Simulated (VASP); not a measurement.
Wanted: the native input for a VASP 6.6.1 run.

* Task: single point
* Functional: PBE
* Dispersion: D3(BJ)
* Potentials or basis: VASP PAW PBE potentials, release 64 (Sn_d, Se, O, H)
* Cutoff: 520 eV
* k mesh: 2 × 2 × 1
* Occupations: fermi-dirac, width 0.05 eV
* Spin: no spin polarisation
* Dipole correction: no
* Further INCAR settings: ALGO = Normal; EDIFF = 1e-06; NBANDS = 69; NELMDL = -8

The structure of Sn4H2Se8O lies in POSCAR:

```
Sn4H2Se8O
1.0
    7.7400000000      0.0000000000      0.0000000000
   -3.8700000000      6.7030370000      0.0000000000
    0.0000000000      0.0000000000     15.9000000000
Sn Se O H
4 8 1 2
Direct
   -0.0147735208     -0.0164056979      0.1284052201
   -0.0132268724      0.4810692526      0.1299685535
    0.4872014913     -0.0185357771      0.1299684277
    0.4863949534      0.4818917157      0.1291355346
    0.3190842968      0.1484034774      0.2284088050
    0.1546841293      0.3174716177      0.0292923270
    0.3200446172      0.6482205006      0.2292910063
    0.1526163965      0.8156441625      0.0308432704
    0.8215463978      0.1467537774      0.2292308176
    0.6536785220      0.3144707392      0.0305227673
    0.8198081572      0.6490504230      0.2283691195
    0.6511936104      0.8137706833      0.0293843396
    0.6630447122      0.3068558327      0.3991820755
    0.7221907839      0.4421298883      0.3773241509
    0.5248883990      0.2449917851      0.3807364780
```

These files were run (other wordings do the same):

INCAR

```
SYSTEM = Sn4H2Se8O
ALGO     = Normal         ! electronic algorithm
EDIFF    = 1E-6           ! SCF threshold, eV
ENCUT    = 520            ! plane-wave cutoff, eV
GGA      = PE             ! functional
GGA_COMPAT= .FALSE.      
ISIF     = 2              ! what is computed and relaxed
ISMEAR   = -1             ! smearing method
IVDW     = 12             ! dispersion correction
LASPH    = .TRUE.         ! aspherical terms in the spheres
LCHARG   = .FALSE.        ! write CHGCAR
LREAL    = .FALSE.        ! projectors in reciprocal space
LWAVE    = .FALSE.        ! write WAVECAR
NBANDS   = 69             ! bands
NELM     = 120            ! most SCF steps
NELMDL   = -8           
PREC     = Accurate       ! precision mode
SIGMA    = 0.05           ! smearing width, eV
```

KPOINTS

```
k-points
0
G
  2 2 1
  0 0 0
```

Potentials or basis: VASP PAW PBE potentials, release 64 (Sn_d, Se, O, H).

Command:

```console
$ cat potpaw_PBE.64/Sn_d/POTCAR potpaw_PBE.64/Se/POTCAR potpaw_PBE.64/O/POTCAR potpaw_PBE.64/H/POTCAR > POTCAR
$ mpirun -np 1 vasp_std > vasp.out
```

Results of the run:

```json
{
 "Largest force": "0.101 eV/Å",
 "Band gap on the k mesh": "0.88 eV (least direct gap 0.90 eV)",
 "Dispersion energy per atom": "-0.208 eV"
}
```

Caveat: the k points lie up to 0.47 Å⁻¹ apart; there is no dipole correction, which matters where the two faces differ; spin-orbit coupling is left out, which moves the levels of the heavy elements.

It took 22 min on 1 thread of Intel Xeon 8259CL (shared host), peak memory 0.9 GiB.
